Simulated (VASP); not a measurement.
Write the native input for VASP 6.6.1 that does the following.

| Property | Result |
| --- | --- |
| Task | single point |
| Functional | PBE0 |
| Potentials or basis | VASP PAW PBE potentials, release 64 (Ti_sv, Ge_d) |
| Cutoff | 520 eV |
| k mesh | 6 × 6 × 6 |
| Occupations | gaussian, width 0.05 eV |
| Spin | no spin polarisation |
| Dipole correction | no |
| Grid for exact exchange (PRECFOCK) | Normal |
| Further INCAR settings | ALGO = Normal; EDIFF = 1e-06; NBANDS = 20 |
| Share of exact exchange | 0.25 |

The system is TiGe.

```
Ti Ge
1.0
     0.00000    2.58642    2.58642
     2.58642    0.00000    2.58642
     2.58642    2.58642    0.00000
Ti Ge
1 1
Direct
  0.00000 0.00000 0.00000
  0.50000 0.50000 0.50000
```

The input as run:

POSCAR

```
TiGe
1.0
    0.0000000000      2.5864191229      2.5864191229
    2.5864191229      0.0000000000      2.5864191229
    2.5864191229      2.5864191229      0.0000000000
Ti Ge
1 1
Direct
    0.0000000000      0.0000000000      0.0000000000
    0.5000000000      0.5000000000      0.5000000000
```

INCAR.step1

```
SYSTEM = TiGe
PREC = Accurate
ENCUT = 520
EDIFF = 1E-5
ISMEAR = 0
SIGMA = 0.05
LREAL = .FALSE.
LASPH = .TRUE.
NELM = 100
ALGO = Normal
ISIF = 2
LWAVE = .TRUE.
LCHARG = .FALSE.
GGA = PE
NBANDS = 20
```

INCAR.step2

```
SYSTEM = TiGe
PREC = Accurate
ENCUT = 520
EDIFF = 1E-6
ISMEAR = 0
SIGMA = 0.05
LREAL = .FALSE.
LASPH = .TRUE.
NELM = 100
ALGO = Normal
ISIF = 2
LWAVE = .FALSE.
LCHARG = .FALSE.
GGA = PE
LHFCALC = .TRUE.
AEXX = 0.25
PRECFOCK = Normal
ISTART = 1
NBANDS = 20
```

KPOINTS

```
regular mesh
0
G
  6 6 6
  0 0 0
```

Potentials or basis: VASP PAW PBE potentials, release 64 (Ti_sv, Ge_d).

Run with:

```bash
$ cat potpaw_PBE.64/Ti_sv/POTCAR potpaw_PBE.64/Ge_d/POTCAR > POTCAR
$ cp INCAR.step1 INCAR
$ mpirun -np 1 vasp_std > vasp.out
$ cp INCAR.step2 INCAR
$ mpirun -np 1 vasp_std > vasp.out
```

Results of the run:

```
Pressure               : -1.8 GPa
Band gap on the k mesh : zero (bands 13 and 14 overlap by 1.06 eV)
```

Caveat: the PAW data sets were made with another functional, which shifts forces and pressure a little.

Wall time 2.3 h on 1 thread of Intel(R) Xeon(R) Platinum 8259CL CPU @ 2.50GHz (Skylake/Cascade Lake), with other jobs on the host, peak memory 0.19 GiB.
